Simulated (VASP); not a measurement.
Runs of VASP 6.6.1 on TiO. The typed cell holds 4 atoms: a = 2.852 Å, b = 2.887 Å, c = 5.637 Å, α = 90.56°, β = 88.99°, γ = 120.34°. 

```csv
k mesh,gap on the mesh (eV),pressure (GPa),largest force (eV/Å)
4 × 4 × 1,none,(a),2.61
8 × 8 × 4,none,-9.4,2.76
6 × 6 × 4,none,-9.4,2.77
1 × 1 × 1,-,42.4,3.10
4 × 4 × 2,none,-9.2,2.68
12 × 12 × 6,none,-9.4,2.76
6 × 6 × 2,none,-9.4,2.76
```

Alike in all rows: task single point; level PBEsol; potentials or basis VASP PAW PBE potentials, release 64 (Ti_sv, O); no spin polarisation; cell as given; cutoff (eV) 520; smearing gaussian 0.1 eV.

Estimate the missing entries.

(a) -8.4.

Caveats: some runs use coarse meshes; the PAW data sets were made with another functional, which shifts forces and pressure a little; semilocal functionals often make such compounds metallic where correlation or magnetic order opens a gap, which also shifts bond lengths (at least some runs); the cell stands under tension (at least some runs).

A gap of «none» marks levels without a gap at the run's occupations.

Timing: 7 timed runs behind this (PBEsol single point; inputs of 4 atoms) took 7.4 s to 9.5 min of wall time each (median 61 s), on one MPI rank of Intel Xeon 8259CL. Launch command of the longest: `mpirun -np 1 vasp_std > vasp.out`. The hosts were shared with other jobs, which can slow a run.
